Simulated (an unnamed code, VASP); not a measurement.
# Two plane-wave programs on H2Os

```
H Os
1.0
     1.80997   -2.43783    0.00000
     1.80997    2.43783    0.00000
     0.00000    0.00000    2.59816
H Os
2 1
Direct
  0.86202 0.13798 0.50000
  0.13798 0.86202 0.50000
  0.50000 0.50000 0.50000
```

Alike in both runs: functional PBE; k mesh 6 × 6 × 6; occupations gaussian, width 0.1 eV; no spin polarisation.

The unnamed code relaxed the structure, and its values are those at the end. VASP's run is a single point on that final structure, the one shown.

|  | VASP | unnamed code |
| --- | --- | --- |
| version | VASP 6.6.1 | unnamed code |
| potentials or method | VASP PAW PBE potentials, release 64 (H, Os) | scalar-relativistic, plane waves, PAW |
| plane-wave cutoff (eV) | 520 | 420 |
| valence electrons in the cell | 10 | 18 |

```csv
,VASP,unnamed code,unnamed code less VASP
gap on the k mesh at the Fermi level (eV),none,none,-
pressure (GPa),0.5,0.0,-0.55
rms of the force components (eV/Å),0.009,0.003,-0.0062
```

A gap of «none» marks a metal or a gap that the smearing closes. VASP's potentials hold 10 valence electrons a cell and the unnamed code's 18, so a difference there can come from the potentials and not from the codes.

The k mesh is coarse, so the values compare programs but aren't converged. Spin-orbit coupling is off throughout.

Time and hardware:

- unnamed code: 12 s of wall time on 1 thread of an Arm Neoverse N1, started by `dft run input.yaml --threads 1 --pin off --max-ram 2560MiB --backend cpu --events-out ev --progress --plain --runs-dir out`.

Each run was timed once on a host shared with other jobs, which can slow it. The unnamed code's time covers its whole relaxation, of 6 steps. The unnamed code was a development build. These times show the scale of the cost.
